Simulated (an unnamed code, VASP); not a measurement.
## Two plane-wave programs on TiSi4Ni3

```
CELL_PARAMETERS angstrom
4.61428 0.00000 -0.00206
0.00000 3.77178 0.00000
-0.56015 0.00000 5.87070
ATOMIC_POSITIONS crystal
Ti 0.22708 0.00000 0.72368
Si 0.37905 0.50000 0.43685
Si 0.71240 0.00000 0.50093
Si 0.70757 0.00000 0.02585
Si 0.12704 0.50000 0.00213
Ni 0.88807 0.50000 0.33910
Ni 0.24323 0.00000 0.21663
Ni 0.71556 0.50000 0.75483
```

Alike in both runs: functional PBE; k mesh 8 × 10 × 6; occupations gaussian, width 0.1 eV; no spin polarisation.

The unnamed code relaxed the structure, and its values are those at the end. VASP's run is a single point on that final structure, the one shown.

|  | VASP | unnamed code |
| --- | --- | --- |
| version | VASP 6.6.1 | unnamed code |
| potentials or method | VASP PAW PBE potentials, release 64 (Ti_sv, Si, Ni) | scalar-relativistic, plane waves, PAW |
| plane-wave cutoff (eV) | 520 | 420 |
| valence electrons in the cell | 58 | 82 |

The unnamed code gave:

| Quantity | Value |
| --- | --- |
| gap on the k mesh at the Fermi level (eV) | none |
| pressure (GPa) | 0.0 |
| rms of the force components (eV/Å) | 0.004 |

Problem. What did VASP give for the same quantities?

Solution. gap on the k mesh at the Fermi level (eV): none; pressure (GPa): 0.0; rms of the force components (eV/Å): 0.007.

A gap of «none» marks a metal or a gap that the smearing closes. VASP's potentials hold 58 valence electrons a cell and the unnamed code's 82, so a difference there can come from the potentials and not from the codes.

How long it took:

- unnamed code: 90 s of wall time on 4 threads of an Intel Xeon at 2.7 GHz, started by `dft run input.yaml --threads 4 --pin off --max-ram 8192MiB --backend cpu --events-out ev --progress --plain --runs-dir out`.

Each time is that of a single run on a shared host, so it is rough. The unnamed code's time covers its whole relaxation, of 4 steps. The unnamed code was a development build.
